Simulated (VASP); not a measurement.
Si: single point with r2SCAN

The system is Si.

```
CELL_PARAMETERS angstrom
3.98518 0.00000 0.00000
-1.99259 3.45127 0.00000
0.00000 0.00000 6.84917
ATOMIC_POSITIONS crystal
Si 0.33333 0.66667 0.06309
Si 0.66667 0.33333 0.56309
Si 0.33333 0.66667 0.43691
Si 0.66667 0.33333 0.93691
```

This cell differs from its parent crystal: strain +0.040 along x and y, +0.080 along z.

```json
{
 "Program": "VASP 6.6.1",
 "Task": "single point",
 "Functional": "r2SCAN",
 "Potentials or basis": "VASP PAW PBE potentials, release 64 (Si)",
 "Cutoff": "520 eV",
 "k mesh": "12 × 12 × 4",
 "Occupations": "gaussian, width 0.05 eV",
 "Spin": "no spin polarisation",
 "Dipole correction": "no",
 "Further INCAR settings": "ALGO = Normal; EDIFF = 1e-06; NBANDS = 16"
}
```

```
Pressure               : -10.8 GPa
Largest force          : 0.047 eV/Å
Band gap on the k mesh : 0.96 eV (least direct gap 1.30 eV)
```

Forces in eV/Å, atoms in the order of the input:
```
Si   0.000  0.000  0.047
Si   0.000  0.000  0.047
Si   0.000  0.000 -0.047
Si   0.000  0.000 -0.047
```

Stress tensor (GPa, compression positive):
```
 -8.92   0.00   0.00
  0.00  -8.92   0.00
  0.00   0.00 -14.47
```

Levels at points of the mesh, in eV from the valence-band top:
```csv
k point,band 4,band 5,band 6,band 7,band 8,band 9,band 10,band 11,band 12,band 13
"(0.00, 0.00, 0.00)",-1.19,-1.19,-0.32,0.00,0.00,1.30,1.41,2.43,2.43,2.92
"(0.50, 0.00, 0.00)",-5.97,-4.07,-2.63,-2.48,-1.38,1.04,2.27,3.28,3.61,3.76
"(0.00, 0.00, 0.50)",-4.18,-0.71,-0.71,-0.71,-0.71,1.94,1.94,3.30,3.30,3.30
"(0.50, 0.00, 0.50)",-6.96,-2.33,-2.33,-2.11,-2.11,1.04,1.04,2.09,2.09,5.71
```

Run time: 3.7 min on 1 thread of Intel(R) Xeon(R) Platinum 8488C (Sapphire Rapids), on a shared host, peak memory 0.24 GiB.

Caveat: the cell differs from its parent crystal (strain +0.040 along x and y, +0.080 along z); the stress differs along the axes, from -14 to -9 GPa; the PAW data sets were made with another functional, which shifts forces and pressure a little. A k mesh can miss the band edges.
